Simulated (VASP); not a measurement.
Runs of VASP 6.6.1 on Li2O. The structure is that of space group I4/mmm (No. 139), or close to it. The cells are those of the table. 

```tsv
cell	gap on the mesh (eV)	pressure (GPa)
a = 3.326, b = 3.326, c = 3.164 Å, angles 61.6, 61.6, 56.8°, 3 atoms	4.76	0.0
a = 3.182, b = 3.182, c = 3.548 Å, angles 56.1, 56.1, 67.8°, 3 atoms	4.52	-0.6
a = 3.471, b = 3.471, c = 2.993 Å, angles 64.5, 64.5, 51.1°, 3 atoms	4.07	0.1
a = 3.180, b = 3.180, c = 3.770 Å, angles 53.6, 53.6, 72.7°, 3 atoms	4.70	-1.4
a = 3.200, b = 3.200, c = 3.448 Å, angles 57.4, 57.4, 65.2°, 3 atoms	4.56	-0.2
a = 3.227, b = 3.227, c = 3.358 Å, angles 58.6, 58.6, 62.7°, 3 atoms	4.71	0.0
a = 3.245, b = 3.245, c = 3.311 Å, angles 59.3, 59.3, 61.3°, 3 atoms	4.83	0.0
a = 3.637, b = 3.637, c = 2.853 Å, angles 66.9, 66.9, 46.2°, 3 atoms	2.98	(b)
a = 3.564, b = 3.564, c = 2.910 Å, angles 65.9, 65.9, 48.2°, 3 atoms	3.50	0.5
a = 3.175, b = 3.175, c = 3.666 Å, angles 54.7, 54.7, 70.5°, 3 atoms	(a)	-1.1
a = 3.395, b = 3.395, c = 3.074 Å, angles 63.1, 63.1, 53.8°, 3 atoms	4.46	0.0
```

Alike in all rows: task single point; level PBE; potentials or basis VASP PAW PBE potentials, release 64 (Li_sv, O); no spin polarisation; k mesh 10 × 10 × 10; cutoff (eV) 750; smearing gaussian 0.05 eV.

Fill in the values left out.

(a) 4.60; (b) 1.1.

Caveats: the stress differs along the axes, from -13 to 6 GPa (at least some runs); the stress differs along the axes, from -14 to 27 GPa (at least some runs); the stress differs along the axes, from -40 to 20 GPa (at least some runs); atoms lie so close that the PAW spheres overlap strongly, which falsifies energies and pressures (at least some runs); the stress differs along the axes, from -26 to 48 GPa (at least some runs); the stress differs along the axes, from -9 to 18 GPa (at least some runs); the stress differs along the axes, from -5 to 10 GPa (at least some runs).

A k mesh can miss the band edges.

Run times: 11 timed runs behind this (PBE single point; inputs of 3 atoms) took 65 s to 1.7 min of wall time each (median 79 s), on one MPI rank of Intel Xeon 8259CL. Launch command: `mpirun -np 1 vasp_std > vasp.out`. The hosts were shared, so the times are rough.
